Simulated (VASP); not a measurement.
AlN, 2 atoms in the cell. The cell holds a slab with vacuum, 2 atoms: a = 3.032 Å, b = 3.032 Å, c = 28.000 Å, α = 90.00°, β = 90.00°, γ = 120.00°. 

```yaml
Program: VASP 6.6.1
Task: single point
Functional: revPBE
Potentials_or_basis: VASP PAW PBE potentials, release 64 (Al, N)
Cutoff: 520 eV
k_mesh: 9 × 9 × 1
Occupations: gaussian, width 0.02 eV
Spin: no spin polarisation
Dipole_correction: yes
Further_INCAR_settings: ALGO = Normal; EDIFF = 1e-06; NBANDS = 11; NELMDL = -8
```

Potentials or basis: VASP PAW PBE potentials, release 64 (Al, N).

Command:

```bash
$ cat potpaw_PBE.64/Al/POTCAR potpaw_PBE.64/N/POTCAR > POTCAR
$ mpirun -np 1 vasp_std > vasp.out
```

Hardware: 1 thread of Intel(R) Xeon(R) Platinum 8375C CPU @ 2.90GHz (Ice Lake), with other jobs on the host.

Q: Estimate the wall time of this run.

A: Wall time 62 s on 1 thread of Intel(R) Xeon(R) Platinum 8375C CPU @ 2.90GHz (Ice Lake) (shared host), peak memory 0.33 GiB. Counts: scf iterations 27, k points 12.
